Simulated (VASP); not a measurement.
# Rh (Cmcm) in VASP: single point with r2SCAN

Aim: the single point of Rh with r2SCAN.

Everything below comes from runs of VASP 6.6.1. Logs are shortened: lines on timing, memory, paths and dates and some standing lists are left out, and cuts for length are marked.

**1. The cell of the first run**

It takes space group Cmcm (No. 63, orthorhombic). The conventional cell has a = 2.936 Å, b = 4.730 Å, c = 4.428 Å, α = 90.00°, β = 90.00°, γ = 90.00°. Within 3.6 Å of Rh (site symmetry m2m) lie 12 Rh at 2.72 to 2.94 Å.

**2. Single point, r2SCAN (strain +0.0750 x Voigt [1, 0, 0, 0, 0, 0])**

The input, POSCAR:

```
Rh
1.0
    2.9358024704      0.0000000000      0.0000000000
   -1.4679012352      2.3650972278      0.0000000000
    0.0000000000      0.0000000000      4.4284890000
Rh
2
Direct
    0.6666666667      0.3333333333      0.7500000000
    0.3333333333      0.6666666667      0.2500000000
```

The input, INCAR.step1:

```
PREC = Accurate
ENCUT = 520
ISMEAR = 0
SIGMA = 0.15
LREAL = False
LASPH = True
NELM = 80
NBANDS = 22
GGA = PE
ALGO = Normal
EDIFF = 1E-4
LWAVE = True
LCHARG = False
```

The input, INCAR.step2:

```
PREC = Accurate
ENCUT = 520
EDIFF = 1E-6
ISMEAR = 0
SIGMA = 0.15
LREAL = False
LASPH = True
NELM = 80
ALGO = Normal
ISIF = 2
LWAVE = False
LCHARG = True
METAGGA = R2SCAN
LMIXTAU = True
LELF = True
LVHAR = True
NBANDS = 22
ISTART = 1
```

The input, KPOINTS:

```
Automatic mesh
0
Gamma
  18 18 12
```

Potentials or basis: VASP PAW PBE potentials, release 64 (Rh_pv).

On the command line:

```
cat potpaw_PBE.64/Rh_pv/POTCAR > POTCAR
cp INCAR.step1 INCAR
mpirun -np 1 vasp_std > vasp.out
cp INCAR.step2 INCAR
mpirun -np 1 vasp_std > vasp.out
```

OUTCAR:

```text
PREC = Accurate
   ENCUT = 520
   EDIFF = 1E-6
   ISMEAR = 0
   LREAL = False
   LASPH = True
   NELM = 80
   ISIF = 2
   METAGGA = R2SCAN
   ISTART = 1

 ion  position               nearest neighbor table
   1  0.667  0.333  0.750-   2 2.72   2 2.72   2 2.77   2 2.77   2 2.77   2 2.77
   2  0.333  0.667  0.250-   1 2.72   1 2.72   1 2.77   1 2.77   1 2.77   1 2.77

  Warning from LATTYP: Monoclinic adjustment (A1->A3, A2->A1, A3->A2)!
  LATTYP: Found a base centered orthorhombic cell.
 ALAT       =     2.9358024704
 B/A-ratio  =     1.6112100536
 C/A-ratio  =     1.5084424258

  Lattice vectors:

 A1 = (   1.4679012352,  -2.3650972278,   0.0000000000)
 A2 = (   1.4679012352,   2.3650972278,   0.0000000000)
 A3 = (   0.0000000000,   0.0000000000,   4.4284890000)

Analysis of symmetry for initial positions (statically):
=====================================================================
 Subroutine PRICEL returns:
 Original cell was already a primitive cell.

 Routine SETGRP: Setting up the symmetry group for a
 base centered orthorhombic supercell.

 Subroutine GETGRP returns: Found  8 space group operations
 (whereof  4 operations were pure point group operations)
 out of a pool of  8 trial point group operations.

The static configuration has the point symmetry C_2h.
 The point group associated with its full space group is D_2h.

Analysis of symmetry for dynamics (positions and initial velocities):
=====================================================================
 Subroutine PRICEL returns:
 Original cell was already a primitive cell.

 Routine SETGRP: Setting up the symmetry group for a
 base centered orthorhombic supercell.

 Subroutine GETGRP returns: Found  8 space group operations
 (whereof  4 operations were pure point group operations)
 out of a pool of  8 trial point group operations.

The dynamic configuration has the point symmetry C_2h.
 The point group associated with its full space group is D_2h.

 Subroutine INISYM returns: Found  8 space group operations
 (whereof  4 operations are pure point group operations),
 and found     1 'primitive' translations

[... 86 lines left out ...]
   ISTART =      1    job   : 0-new  1-cont  2-samecut
   ICHARG =      0    charge: 1-file 2-atom 10-const
   ISPIN  =      1    spin polarized calculation?
   LNONCOLLINEAR =      F non collinear calculations
   LSORBIT =      F    spin-orbit coupling
   LASPH  =      T    aspherical Exc in radial PAW
   ENCUT  =  520.0 eV  38.22 Ry    6.18 a.u.   5.46  5.18  8.23*2*pi/ulx,y,z
   NELM   =     80;   NELMIN=  2; NELMDL=  0     # of ELM steps
   EDIFF  = 0.1E-05   stopping-criterion for ELM
   LREAL  =      F    real-space projection
   EDIFFG = 0.1E-04   stopping-criterion for IOM
   NSW    =      0    number of steps for IOM
   IBRION =     -1    ionic relax: 0-MD 1-quasi-New 2-CG
   NFREE  =      0    steps in history (QN), initial steepest desc. (CG)
   ISIF   =      2    stress and relaxation
   ISYM   =      2    0-nonsym 1-usesym 2-fastsym
   POTIM  = 0.5000    time-step for ionic-motion
   TEBEG  =    0.0;   TEEND  =   0.0 temperature during run
   PSTRESS=    0.0 pullay stress
   NELECT =      30.0000    total number of electrons
   NUPDOWN=      -1.0000    fix difference up-down
   EMIN   =  10.00;   EMAX   =-10.00  energy-range for DOS
   EFERMI =   0.00;   METHOD = LEGACY
   ISMEAR =     0;   SIGMA  =   0.15  broadening in eV -4-tet -1-fermi 0-gaus
   EFERMI_NEDOS =   21; number of points for ismear=-14 and -15
   IALGO  =     38    algorithm
   IMIX   =      4    mixing-type and parameters
     AMIX     =   0.40;   BMIX     =  1.00
     AMIX_MAG =   1.60;   BMIX_MAG =  1.00
  volume/ion in A,a.u.               =      15.37       103.75
  Fermi-wavevector in a.u.,A,eV,Ry     =   1.623696  3.068341 35.870256  2.636389
  Thomas-Fermi vector in A             =   2.717104
   LORBIT       =      0    0 simple, 1 ext, 2 COOP (PROOUT), +10 PAW based schemes
   METAGGA = R2SCAN    functional components
   LHFCALC =     F    Hartree Fock is set to
   AEXX    =    0.0000 exact exchange contribution
   IVDW    =     0    specifies the selected vdW correction
   LEPSILON=     F    determine dielectric tensor
   LRPA    =     F    only Hartree local field effects (RPA)
 non-spin polarized calculation
 Gauss-broadening in eV      SIGMA  =   0.15
  energy-cutoff  :      520.00
  volume of cell :       30.75
 maximum number of plane-waves:       850
 NGX is ok and might be reduce to    24

 number of electron      30.0000004 magnetization

 Free energy of the ion-electron system (eV)
  ---------------------------------------------------
  ext. energy  EPLUGINS =         0.00000000
  ---------------------------------------------------
  free energy    TOTEN  =       -47.91743478 eV

  energy without entropy =      -47.87270414  energy(sigma->0) =      -47.89506946

 E-fermi :   9.8891     XC(G=0): -14.3731

 val. band max:        9.8883967972   @ k =   0.3889   0.1111   0.2500
 cond. band min:       9.8904111411   @ k =   0.1111   0.2778   0.1667
 fundamental gap:      0.0020143439
 Fermi energy:         9.8891095047

 k-point     1 :       0.0000    0.0000    0.0000
  band No.  band energies     occupation
      1     -38.3781      2.00000
      2     -37.8535      2.00000
      3     -37.8447      2.00000
      4     -37.7840      2.00000
      5     -37.7549      2.00000
      6     -37.7515      2.00000
[... 589 lines left out ...]
     21      25.5294      0.00000
     22      27.4005      0.00000

 [... further k-points ...]

------------------------ aborting loop because EDIFF is reached ----------------------------------------

  FORCE on cell =-STRESS in cart. coord.  units (eV):
  Direction    XX          YY          ZZ          XY          YZ          ZX
  --------------------------------------------------------------------------------------
  -------------------------------------------------------------------------------------
  Total       -5.2256836     -3.2564729     -3.8197245      0.0000000      0.0000000      0.0000000
  in kB     -272.2841089   -169.6784358   -199.0266459      0.0000000      0.0000000      0.0000000
  external PRESSURE =    -213.6630635 kB  Pullay stress =       0.0000000 kB

 VOLUME and BASIS-vectors are now :
 -----------------------------------------------------------------------------
  energy-cutoff  :      520.00
  volume of cell :       30.75
      direct lattice vectors                 reciprocal lattice vectors
     2.935802470  0.000000000  0.000000000     0.340622372  0.211407799  0.000000000
    -1.467901235  2.365097228  0.000000000     0.000000000  0.422815599  0.000000000
     0.000000000  0.000000000  4.428489000     0.000000000  0.000000000  0.225810655

 POSITION                                       TOTAL-FORCE (eV/Angst)
 -----------------------------------------------------------------------------------
      1.46790      0.78837      3.32137         0.000000      0.110783      0.000000
     -0.00000      1.57673      1.10712         0.000000     -0.110783      0.000000
 -----------------------------------------------------------------------------------
    total drift:                               -0.000000      0.000000     -0.000000

  FREE ENERGIE OF THE ION-ELECTRON SYSTEM (eV)
  ---------------------------------------------------
  free  energy   TOTEN  =       -47.9174347783 eV

  energy  without entropy=      -47.8727041358  energy(sigma->0) =      -47.89506946
```

OSZICAR.step1:

```text
N       E                     dE             d eps       ncg     rms          rms(c)
DAV:   1     0.325288441662E+03    0.32529E+03   -0.19088E+04 28108   0.156E+03
DAV:   2    -0.822918908159E+01   -0.33352E+03   -0.32203E+03 29276   0.466E+02
DAV:   3    -0.151848873276E+02   -0.69557E+01   -0.69067E+01 32432   0.760E+01
DAV:   4    -0.152320120694E+02   -0.47125E-01   -0.47119E-01 31674   0.632E+00
DAV:   5    -0.152327618635E+02   -0.74979E-03   -0.74979E-03 32680   0.830E-01    0.111E+01
DAV:   6    -0.142866739107E+02    0.94609E+00   -0.24938E+00 30896   0.163E+01    0.357E+00
DAV:   7    -0.142692989125E+02    0.17375E-01   -0.23835E-02 31766   0.129E+00    0.190E+00
DAV:   8    -0.142644125946E+02    0.48863E-02   -0.51895E-03 30536   0.817E-01    0.180E-01
DAV:   9    -0.142642574221E+02    0.15517E-03   -0.15483E-04 22012   0.149E-01    0.276E-02
DAV:  10    -0.142642727666E+02   -0.15345E-04   -0.18529E-05 15772   0.436E-02
   1 F= -.14264273E+02 E0= -.14241110E+02  d E =-.463262E-01
```

It took 21 min on 1 thread of AMD EPYC 7R13 (Zen 3), shared host; peak memory 0.4 GiB.

What came out:

```yaml
Free_energy: -47.9174 eV
Pressure: -21.4 GPa
Largest_force: 0.111 eV/Å
Band_gap_on_the_k_mesh: zero (bands 15 and 16 overlap by 2.00 eV)
```

Forces on the atoms (eV/Å):
```
Rh   0.000  0.111  0.000
Rh   0.000 -0.111  0.000
```

Caveat: the cell differs from its parent crystal (strain +0.0750 x Voigt [1, 0, 0, 0, 0, 0]); the stress differs along the axes, from -27 to -17 GPa; the PAW data sets were made with another functional, which shifts forces and pressure a little.
